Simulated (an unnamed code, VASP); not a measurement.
Ge2Bi2S in VASP and in the unnamed code

```xyz
5
Lattice="4.9689 0.0000 0.0000 0.0000 4.9689 0.0000 0.0000 0.0000 6.0846" Properties=species:S:1:pos:R:3 pbc="T T T"
Ge    2.4844    2.4844    1.3569
Ge    2.4844    2.4844    4.7278
Bi    2.4844    0.0000    3.0423
Bi    0.0000    2.4844    3.0423
S     2.4844    2.4844    3.0423
```

Alike in both runs: task relaxation of cell and atoms; functional PBE; k mesh 4 × 4 × 4; occupations gaussian, width 0.1 eV; no spin polarisation.

|  | VASP | unnamed code |
| --- | --- | --- |
| version | VASP 6.6.1 | unnamed code |
| potentials or method | VASP PAW PBE potentials, release 64 (Ge_d, Bi_d, S), cutoff 600 eV | scalar-relativistic, plane waves, PAW |
| valence electrons in the cell | 64 | 64 |

VASP gave:

```
gap on the k mesh at the Fermi level, each at its own relaxed structure (eV) : none
relaxed volume (Å³/atom)                                                     : 44.64
relaxed cell length with the largest relative difference (Å)                 : 7.446
```

Q: What did the unnamed code give for the same quantities?

A: gap on the k mesh at the Fermi level, each at its own relaxed structure (eV): none; relaxed volume (Å³/atom): 44.50; relaxed cell length with the largest relative difference (Å): 7.438.

A gap of «none» marks a metal or a gap that the smearing closes.

Spin-orbit coupling is off throughout. Noted on VASP's run: the volume moved by over 15 %.

Time and hardware:

|  | VASP | unnamed code |
| --- | --- | --- |
| wall time | not given | 50 s |
| run on | 1 core | 1 thread |
| processor | Intel Xeon 6975P-C (Granite Rapids) | Intel Xeon 6975P-C (Granite Rapids) |
| launch command | `mpirun -np 1 vasp_std > vasp.out` | `dft run input.yaml --threads 1 --pin off --max-ram 2560MiB --backend cpu --events-out ev --progress --plain --runs-dir out` |

Each time is that of a single run on a shared host, so it is rough. The unnamed code's time covers its whole relaxation, of 11 steps. The unnamed code was a development build.
